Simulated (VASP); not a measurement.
# AgI (F-43m) in VASP: notebook, part 2 of 2

VASP 6.6.1.

## (6) Single point, PBEsol, non-collinear spin, zero start, spin-orbit coupling

Input file INCAR:

```
PREC     = Accurate       # precision mode
ENCUT    = 500            # plane-wave cutoff, eV
EDIFF    = 1E-6           # SCF threshold, eV
ISMEAR   = 0              # smearing method
SIGMA    = 0.05           # smearing width, eV
LREAL    = False          # projectors in reciprocal space
LASPH    = True           # aspherical terms in the spheres
NELM     = 200            # most SCF steps
ALGO     = Normal         # electronic algorithm
ISIF     = 2              # what is computed and relaxed
LWAVE    = False          # write WAVECAR
LCHARG   = False          # write CHGCAR
MAGMOM   = 0 0 0 0 0 0    # initial moments
LORBIT   = 11             # projections on sites
LSORBIT  = True           # spin-orbit coupling
GGA_COMPAT= False        
LORBMOM  = True         
LMAXMIX  = 4              # l up to which the mixer works
GGA      = PS             # functional
NBANDS   = 30             # bands
```

Input file KPOINTS:

```
regular mesh
0
Gamma
  8 8 8
```

Input file POSCAR:

```
AgI
1.0
    0.0000000000      3.2364994200      3.2364994200
    3.2364994200      0.0000000000      3.2364994200
    3.2364994200      3.2364994200      0.0000000000
Ag I
1 1
Direct
    0.0000000000      0.0000000000      0.0000000000
    0.7500000000      0.7500000000      0.7500000000
```

Potentials or basis: VASP PAW PBE potentials, release 64 (Ag, I).

Started as:

```console
$ cat potpaw_PBE.64/Ag/POTCAR potpaw_PBE.64/I/POTCAR > POTCAR
$ mpirun -np 1 vasp_ncl > vasp.out
```

OUTCAR:

```text
PREC = Accurate
   ENCUT = 500
   EDIFF = 1E-6
   ISMEAR = 0
   LREAL = False
   LASPH = True
   NELM = 200
   ISIF = 2
   LORBIT = 11
   LSORBIT = True
   GGA = PS

 ion  position               nearest neighbor table
   1  0.000  0.000  0.000-   2 2.80   2 2.80   2 2.80   2 2.80
   2  0.750  0.750  0.750-   1 2.80   1 2.80   1 2.80   1 2.80

  LATTYP: Found a face centered cubic cell.
 ALAT       =     6.4729988400

  Lattice vectors:

 A1 = (   0.0000000000,   3.2364994200,   3.2364994200)
 A2 = (   3.2364994200,   0.0000000000,   3.2364994200)
 A3 = (   3.2364994200,   3.2364994200,   0.0000000000)

Analysis of symmetry for initial positions (statically):
[... 1085 lines left out ...]
    -0.0000762    -0.0000191     0.0000000    -0.0000191     0.0000000
 l=   3
     0.0000000     0.0000000     0.0000000     0.0000000     0.0000000     0.0000000     0.0000000
     0.0000000     0.0000000     0.0000000     0.0000000     0.0000000     0.0000000     0.0000000
     0.0000000     0.0000000     0.0000000     0.0000000     0.0000000     0.0000000     0.0000000
     0.0000000     0.0000000     0.0000000     0.0000000     0.0000000     0.0000000     0.0000000
     0.0000000     0.0000000     0.0000000     0.0000000     0.0000000     0.0000000     0.0000000
     0.0000000     0.0000000     0.0000000     0.0000000     0.0000000     0.0000000     0.0000000
     0.0000000     0.0000000     0.0000000     0.0000000     0.0000000     0.0000000     0.0000000

 total charge

# of ion       s       p       d       tot
------------------------------------------
    1        0.312   0.234   9.285   9.831
    2        1.497   2.740   0.037   4.274
--------------------------------------------------
tot          1.809   2.974   9.322  14.105

 magnetization (x)

# of ion       s       p       d       tot
------------------------------------------
    1       -0.000   0.000  -0.000  -0.000
    2       -0.000  -0.000   0.000  -0.000
--------------------------------------------------
tot         -0.000   0.000  -0.000  -0.000

 magnetization (y)

# of ion       s       p       d       tot
------------------------------------------
    1        0.000  -0.000   0.000  -0.000
    2        0.000   0.000  -0.000   0.000
--------------------------------------------------
tot          0.000  -0.000   0.000  -0.000

 magnetization (z)

# of ion       s       p       d       tot
------------------------------------------
    1       -0.000  -0.000   0.000  -0.000
    2       -0.000  -0.000  -0.000  -0.000
--------------------------------------------------
tot         -0.000  -0.000   0.000  -0.000
```

OSZICAR:

```text
N       E                     dE             d eps       ncg     rms          rms(c)
DAV:   1     0.993843105145E+02    0.99384E+02   -0.75336E+03  2620   0.992E+02
DAV:   2    -0.763735654688E+00   -0.10015E+03   -0.95220E+02  2870   0.217E+02
DAV:   3    -0.564644222946E+01   -0.48827E+01   -0.48473E+01  3062   0.468E+01
DAV:   4    -0.573485670255E+01   -0.88414E-01   -0.88395E-01  3208   0.616E+00
DAV:   5    -0.573569444697E+01   -0.83774E-03   -0.83773E-03  3036   0.641E-01    0.655E+00
DAV:   6    -0.560994702874E+01    0.12575E+00   -0.39330E-01  2802   0.900E+00    0.458E+00
DAV:   7    -0.560976591593E+01    0.18111E-03   -0.63159E-02  2910   0.145E+00    0.264E+00
DAV:   8    -0.560843823321E+01    0.13277E-02   -0.19698E-03  2910   0.417E-01    0.105E+00
DAV:   9    -0.560843692381E+01    0.13094E-05   -0.38730E-04  2904   0.125E-01    0.109E-01
DAV:  10    -0.560848325051E+01   -0.46327E-04   -0.82849E-05  2898   0.119E-01    0.299E-02
DAV:  11    -0.560851052567E+01   -0.27275E-04   -0.14581E-05  2880   0.262E-02    0.178E-02
DAV:  12    -0.560852217305E+01   -0.11647E-04   -0.11513E-05  2838   0.234E-02    0.831E-03
DAV:  13    -0.560852233695E+01   -0.16390E-06   -0.49584E-07  2334   0.517E-03
   1 F= -.56085223E+01 E0= -.56085223E+01  d E =-.610654E-12  mag=     0.0000    -0.0000    -0.0000
```

stdout:

```text
POSCAR found type information on POSCAR AgI
 POSCAR found :  2 types and       2 ions
 scaLAPACK will be used
 -----------------------------------------------------------------------------
|                                                                             |
|                                                                             |
|     You enforced a specific xc type in the INCAR file but a different       |
|     I HOPE YOU KNOW WHAT YOU ARE DOING!                                     |
|                                                                             |
 -----------------------------------------------------------------------------

 LDA part: xc-table for (Slater+PW92), standard interpolation
 POSCAR, INCAR and KPOINTS ok, starting setup
 FFT: planning ... GRIDC
 FFT: planning ... GRID_SOFT
 FFT: planning ... GRID
 WAVECAR not read
 entering main loop
```

It took 3.6 min on 1 thread of Oxide Virtual Turin-like, shared host; peak memory 0.42 GiB.

What came out:

- Free energy: -5.6085 eV
- Pressure: -0.4 GPa
- Net moment: 0.00 μB per cell
- Valence electrons inside the program's atomic spheres: Ag 9.83; I 4.27

Moments on the atoms (μB; x, y, z):
```
Ag  0.00 0.00 0.00
I   0.00 0.00 0.00
```

Caveat: the PAW data sets were made with another functional, which shifts forces and pressure a little.

## (7) Summary

| spin | cell | k mesh | pressure (GPa) | moment (μB) |
| --- | --- | --- | --- | --- |
| off | a = 4.577 Å, angles 60.0°, 2 atoms | 10 × 10 × 10 | -0.4 | - |
| non-collinear, zero start, SOC | a = 4.515 Å, angles 60.0°, 2 atoms | 6 × 6 × 6 | 1.1 | 0.00 |
| non-collinear, zero start, SOC | a = 4.577 Å, angles 60.0°, 2 atoms | 6 × 6 × 6 | -0.4 | 0.00 |
| non-collinear, zero start, SOC | a = 4.652 Å, angles 60.0°, 2 atoms | 6 × 6 × 6 | -1.7 | 0.00 |
| non-collinear, zero start, SOC | a = 4.577 Å, angles 60.0°, 2 atoms | 8 × 8 × 8 | -0.4 | 0.00 |

Alike in all rows: task single point; level PBEsol; potentials or basis VASP PAW PBE potentials, release 64 (Ag, I); cutoff (eV) 500; smearing gaussian 0.05 eV.

Caveats: the PAW data sets were made with another functional, which shifts forces and pressure a little.

Absolute energies hang on the potentials; compare differences alone.
